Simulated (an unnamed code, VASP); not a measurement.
## Two plane-wave programs on LiF

```xyz
2
Lattice="0.0000 1.9949 1.9949 1.9949 0.0000 1.9949 1.9949 1.9949 0.0000" Properties=species:S:1:pos:R:3 pbc="T T T"
Li    0.0000    0.0000    0.0000
F     1.9949    1.9949    1.9949
```

Alike in both runs: task single point; functional PBE0; k mesh 8 × 8 × 8; no spin polarisation.

```csv
,VASP,unnamed code
version,VASP 6.6.1,unnamed code
potentials or method,"VASP PAW PBE potentials, release 64 (Li_sv, F)","plane waves, PAW"
plane-wave cutoff (eV),520,420
occupations,"gaussian, width 0.01 eV",fixed
valence electrons in the cell,10,10
```

|  | VASP | unnamed code | unnamed code less VASP |
| --- | --- | --- | --- |
| gap on the k mesh at the Fermi level (eV) | 12.43 | 12.43 | +0.005 |

The unnamed code's warnings: stress exchange threshold loose, stress scf threshold loose.

Noted on VASP's run: the cutoff is under 1.25 times that of the potentials, so the pressure is a little rough.

How long it took:

- unnamed code: 19 s of wall time on 2 threads (processor not recorded), started by `dft run input.yaml --threads 2 --pin off --max-ram 2211MiB --backend cpu --events-out ev --progress --plain --runs-dir out`.

Each time is that of a single run on a host shared with other jobs, which can slow it. A run may also have computed things that aren't shown. The unnamed code was a development build. These times show the scale of the cost.
